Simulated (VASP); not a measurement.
Wanted: the native input for a VASP 6.6.1 run.

```
Task                   : single point
Functional             : PBE
Potentials or basis    : VASP PAW PBE potentials, release 64 (Tm_3, Hg, Cl), 4f in core
Cutoff                 : 500 eV
k mesh                 : 10 × 10 × 6
Occupations            : gaussian, width 0.1 eV
Spin                   : no spin polarisation
Dipole correction      : no
Mended                 : yes
Further INCAR settings : ALGO = Normal; EDIFF = 1e-06; NBANDS = 37
```

The structure of TmHgCl lies in POSCAR:

```
TmHgCl
1.0
    4.1597618515      0.0000000000      0.0000000000
    0.0000000000      4.1597618515      0.0000000000
    0.0000000000      0.0000000000      8.1958707570
Tm Hg Cl
2 2 2
Direct
    0.0000000000      0.5000000000      0.7726267193
    0.5000000000      0.0000000000      0.2273732807
    0.0000000000      0.5000000000      0.3878924712
    0.5000000000      0.0000000000      0.6121075288
    0.0000000000      0.0000000000      0.0000000000
    0.5000000000      0.5000000000      0.0000000000
```

The cell was built from a structure type or drawn by symmetry, and may not be a known phase.

One way to write it, as run:

INCAR

```
ALGO = Normal
EDIFF = 1E-6
ENCUT = 500
GGA = PE
GGA_COMPAT = False
ISIF = 2
ISMEAR = 0
LASPH = True
LCHARG = False
LMAXMIX = 6
LREAL = False
LWAVE = False
NBANDS = 37
NELM = 200
PREC = Accurate
SIGMA = 0.1
```

KPOINTS

```
k-points
0
Gamma
  10 10 6
```

Potentials or basis: VASP PAW PBE potentials, release 64 (Tm_3, Hg, Cl), 4f in core.

Run with:

```bash
$ cat potpaw_PBE.64/Tm_3/POTCAR potpaw_PBE.64/Hg/POTCAR potpaw_PBE.64/Cl/POTCAR > POTCAR
$ mpirun -np 1 vasp_std > vasp.out
```

It gave:

* Pressure: 0.2 GPa
* Largest force: 0.026 eV/Å
* Band gap on the k mesh: zero (bands 28 and 29 overlap by 1.17 eV)

Caveat: spin-orbit coupling is left out, which moves the levels of the heavy elements; the 4f electrons are frozen in the core, so they carry no moment and show no levels; the run has no spin polarisation.

Run time: 3.5 min on 1 thread of Intel(R) Xeon(R) Platinum 8488C (Sapphire Rapids) (shared host), peak memory 0.49 GiB.
